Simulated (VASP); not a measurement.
Wanted: the native input for a VASP 6.6.1 run.

- Task: single point
- Functional: PBE
- Potentials or basis: VASP PAW PBE potentials, release 64 (Ti_sv, Sn_d, Te)
- Cutoff: 500 eV
- k mesh: 4 × 4 × 2
- Occupations: gaussian, width 0.2 eV
- Spin: no spin polarisation
- Dipole correction: no
- Further INCAR settings: ALGO = Normal; EDIFF = 1e-06; NBANDS = 33

The structure of Ti2SnTe2 lies in POSCAR:

```
Ti2SnTe2
1.0
    5.2458059446      0.0000000032      0.0000000000
   -2.6229029750      4.5430012098      0.0000000000
    0.0000000000      0.0000000000      5.4402703989
Ti Sn Te
2 1 2
Direct
    0.3333333333      0.6666666667      0.0706306578
    0.6666666667      0.3333333333      0.0706306578
    0.0000000000      0.0000000000      1.0705015160
    0.3333333333      0.6666666667      0.5706224642
    0.6666666667      0.3333333333      0.5706224642
```

The cell was generated, and may not be a known phase.

The input as run:

INCAR

```
PREC     = Accurate       # precision mode
ENCUT    = 500            # plane-wave cutoff, eV
EDIFF    = 1E-6           # SCF threshold, eV
ISMEAR   = 0              # smearing method
SIGMA    = 0.2            # smearing width, eV
LREAL    = F              # projectors in reciprocal space
LASPH    = T              # aspherical terms in the spheres
NELM     = 120            # most SCF steps
ALGO     = Normal         # electronic algorithm
ISIF     = 2              # what is computed and relaxed
LWAVE    = F              # write WAVECAR
LCHARG   = F              # write CHGCAR
GGA      = PE             # functional
NBANDS   = 33             # bands
GGA_COMPAT= F
```

KPOINTS

```
Automatic mesh
0
Gamma
  4 4 2
```

Potentials or basis: VASP PAW PBE potentials, release 64 (Ti_sv, Sn_d, Te).

The run is started by

```sh
$ cat potpaw_PBE.64/Ti_sv/POTCAR potpaw_PBE.64/Sn_d/POTCAR potpaw_PBE.64/Te/POTCAR > POTCAR
$ mpirun -np 1 vasp_std > vasp.out
```

It gave:

| Property | Result |
| --- | --- |
| Pressure | 0.0 GPa |
| Band gap on the k mesh | zero (bands 25 and 26 overlap by 0.29 eV) |

Caveat: the k points lie up to 0.58 Å⁻¹ apart; spin-orbit coupling is left out, which moves the levels of the heavy elements.

It took 48 s on 1 thread of Intel Xeon 8481C, with other jobs on the host, peak memory 0.25 GiB.
